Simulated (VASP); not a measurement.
Runs of VASP 6.6.1 on TePb. The structure is that of space group Pm-3m (No. 221), or close to it. The cells are those of the table. 

```csv
cell,k mesh,gap on the mesh (eV),pressure (GPa)
"a = 3.768 Å, 2 atoms",10 × 10 × 10,none,(b)
"a = 3.650 Å, 2 atoms",10 × 10 × 10,none,16.3
"a = 3.983 Å, 2 atoms",8 × 8 × 8,none,(a)
"a = 3.824 Å, 2 atoms",10 × 10 × 10,none,4.2
"a = 3.710 Å, 2 atoms",10 × 10 × 10,none,11.3
```

Alike in all rows: task single point; level PBE+D3(BJ); potentials or basis VASP PAW PBE potentials, release 64 (Te, Pb_d); no spin polarisation; cutoff (eV) 500; smearing gaussian 0.05 eV.

Q: Fill in the values left out.

A: (a) -1.4; (b) 7.4.

Caveats: spin-orbit coupling is left out, which moves the levels of the heavy elements; the cell stands under pressure (at least some runs).

A k mesh can miss the band edges, and the runs leave out spin-orbit coupling on Pb, Te.

A gap of «none» marks levels without a gap at the run's occupations.

Timing: 5 timed runs behind this (PBE+D3(BJ) single point; inputs of 2 atoms) took 24 to 32 s of wall time each (median 29 s), on one MPI rank of Intel Xeon Platinum 8259CL (Skylake/Cascade Lake). Launch command: `mpirun -np 1 vasp_std > vasp.out`. The hosts were shared with other jobs, which can slow a run.
